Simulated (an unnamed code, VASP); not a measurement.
**One calculation of KCd2P2, two programs**

The input INCAR:

```
SYSTEM = KCd2P2
PREC = Accurate ; ENCUT = 500
EDIFF = 1E-7 ; ISMEAR = 0
SIGMA = 0.1 ; LREAL = .FALSE.
LASPH = .TRUE. ; NELM = 120
ALGO = Normal ; ISIF = 3
LWAVE = .FALSE. ; LCHARG = .FALSE.
GGA = PE ; IBRION = 2
NSW = 90 ; EDIFFG = -0.04
GGA_COMPAT = .FALSE. ; NELMIN = 4
```

File KPOINTS:

```
Automatic mesh
0
G
  6 6 4
  0 0 0
```

POSCAR

```
KCd2P2
1.0
    5.3651848034      0.0000000000      0.0000000000
   -2.6825924017      4.6463863358      0.0000000000
    0.0000000000      0.0000000000      5.2684367921
K Cd P
1 2 2
Direct
    0.0000000000      0.0000000000      0.0000000000
    0.3333333333      0.6666666667      0.5000000000
    0.6666666667      0.3333333333      0.5000000000
    0.3333333333      0.6666666667      0.0000000000
    0.6666666667      0.3333333333      0.0000000000
```

Input for the unnamed code:

```yaml
crystal:
  lattice:
    - [5.3651848034, 0.0, 0.0]
    - [-2.6825924017, 4.6463863358, 0.0]
    - [0.0, 0.0, 5.2684367921]
  atoms:
    - { symbol: K, position: [0.0, 0.0, 0.0] }
    - { symbol: Cd, position: [0.3333333333, 0.6666666667, 0.5] }
    - { symbol: Cd, position: [0.6666666667, 0.3333333333, 0.5] }
    - { symbol: P, position: [0.3333333333, 0.6666666667, 0.0] }
    - { symbol: P, position: [0.6666666667, 0.3333333333, 0.0] }
basis:
  ecutwfc: 420
kpoints:
  mp_grid: { grid: [6, 6, 4] }
hamiltonian:
  xc: pbe
scf:
  occupations: { method: gaussian, width: 0.1 }
  lower_state_search: "off"
output:
  forces: true
  stress: true
  eigenvalues: true
relax:
  adjacent_minimum: "off"
  f_tol: 0.04
  max_steps: 70
  cell: { stress_tol: 0.4 }
```

Alike in both runs: task relaxation of cell and atoms; functional PBE; k mesh 6 × 6 × 4; occupations gaussian, width 0.1 eV; no spin polarisation.

|  | VASP | unnamed code |
| --- | --- | --- |
| version | VASP 6.6.1 | unnamed code |
| potentials or method | VASP PAW PBE potentials, release 64 (K_sv, Cd, P) | scalar-relativistic, plane waves, PAW |
| plane-wave cutoff (eV) | 500 | 420 |
| valence electrons in the cell | 43 | 59 |

The unnamed code gave:

- gap on the k mesh at the Fermi level, each at its own relaxed structure (eV): none
- relaxed volume (Å³/atom): 29.28
- relaxed length of the cell vector where the two differ most in proportion (Å): 4.953

Q: Estimate VASP's values.

A: gap on the k mesh at the Fermi level, each at its own relaxed structure (eV): none; relaxed volume (Å³/atom): 29.26; relaxed length of the cell vector where the two differ most in proportion (Å): 4.987.

A gap of «none» marks a metal or a gap that the smearing closes. VASP's potentials hold 43 valence electrons a cell and the unnamed code's 59, so a difference there can come from the potentials and not from the codes.

Cost of the runs:

- unnamed code: 26 s of wall time on 1 thread of an Intel Xeon 6975P-C (Granite Rapids), started by `dft run input.yaml --threads 1 --pin off --max-ram 2560MiB --backend cpu --events-out ev --progress --plain --runs-dir out`.

Each run was timed once on a shared host, so it is rough. The unnamed code's time covers its whole relaxation, of 8 steps. The unnamed code was a development build. These times show the scale of the cost.
